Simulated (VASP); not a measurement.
A run of VASP 6.6.1:

File INCAR:

```
PREC     = Accurate       # precision mode
ENCUT    = 520            # plane-wave cutoff, eV
EDIFF    = 1E-6           # SCF threshold, eV
ISMEAR   = -1             # smearing method
SIGMA    = 0.02           # smearing width, eV
LREAL    = F              # projectors in reciprocal space
LASPH    = T              # aspherical terms in the spheres
NELM     = 60             # most SCF steps
ALGO     = Normal         # electronic algorithm
ISIF     = 2              # what is computed and relaxed
LWAVE    = F              # write WAVECAR
LCHARG   = F              # write CHGCAR
GGA      = PS             # functional
NBANDS   = 36             # bands
```

The input KPOINTS:

```
Automatic mesh
0
Gamma
  9 9 1
```

POSCAR

```
Ge
1.0
    4.0132784969      0.0000000000      0.0000000000
   -2.0066392484      3.4756011308      0.0000000000
    0.0000000000      0.0000000000     20.0960000000
Ge
4
Direct
    0.1666666667      0.3333333333      0.3975202224
    0.5000000000      1.0000000000      0.4349585441
    0.5000000000      1.0000000000      0.5650414327
    0.8333333333      0.6666666667      0.6024798013
```

Potentials or basis: VASP PAW PBE potentials, release 64 (Ge_d).

Run with:

```sh
$ cat potpaw_PBE.64/Ge_d/POTCAR > POTCAR
$ mpirun -np 1 vasp_std > vasp.out
```

Hardware: 1 thread of Intel Xeon 8259CL, on a shared host.

Estimate the wall time of this run.

Wall time 4.8 min on 1 thread of Intel Xeon 8259CL, on a shared host, peak memory 0.4 GiB. Counts: scf iterations 22, k points 12.
